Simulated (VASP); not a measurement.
# GaAgI3: single point with PBE

The system is GaAgI3.

```
Ga Ag I
1.0
     6.72527    0.00000    0.00000
    -3.36263    5.82425    0.00000
     0.00000    0.00000    5.06452
Ga Ag I
1 1 3
Direct
  0.00000 0.00000 0.00000
  0.00000 0.00000 0.50000
  0.50000 0.00000 0.00000
  0.00000 0.50000 0.00000
  0.50000 0.50000 0.00000
```

The cell was generated, and may not be a known phase.

```yaml
Program: VASP 6.6.1
Task: single point
Functional: PBE
Potentials_or_basis: VASP PAW PBE potentials, release 64 (Ga_d, Ag, I)
Cutoff: 500 eV
k_mesh: 3 × 3 × 2
Occupations: gaussian, width 0.15 eV
Spin: no spin polarisation
Dipole_correction: no
Further_INCAR_settings: ALGO = Normal; EDIFF = 1e-06; NBANDS = 30
```

```
Pressure               : 0.2 GPa
Band gap on the k mesh : zero (an odd number of electrons rules out a gap without spin polarisation)
```

Stress tensor (GPa, compression positive):
```
0.21 0.00 0.00
0.00 0.21 0.00
0.00 0.00 0.08
```

Levels at points of the mesh, in eV from the Fermi level:
| k point | band 19 | band 20 | band 21 | band 22 | band 23 | band 24 | band 25 | band 26 |
| --- | --- | --- | --- | --- | --- | --- | --- | --- |
| (0.00, 0.00, 0.00) | -0.91 | -0.91 | 0.08 | 0.87 | 0.87 | 1.28 | 2.34 | 4.16 |
| (0.00, 0.00, 0.50) | -1.25 | -1.25 | -0.28 | 0.11 | 0.96 | 0.96 | 3.58 | 3.58 |

Run time: 44 s on 1 thread of Intel(R) Xeon(R) Processor (Emerald Rapids), on a shared host, peak memory 0.31 GiB.

Caveat: the k points lie up to 0.62 Å⁻¹ apart, too coarse for converged energies and pressures of a metal; spin-orbit coupling is left out, which moves the levels of the heavy elements; an odd number of electrons without spin polarisation forces a metal; a magnetic or distorted state may lie lower.
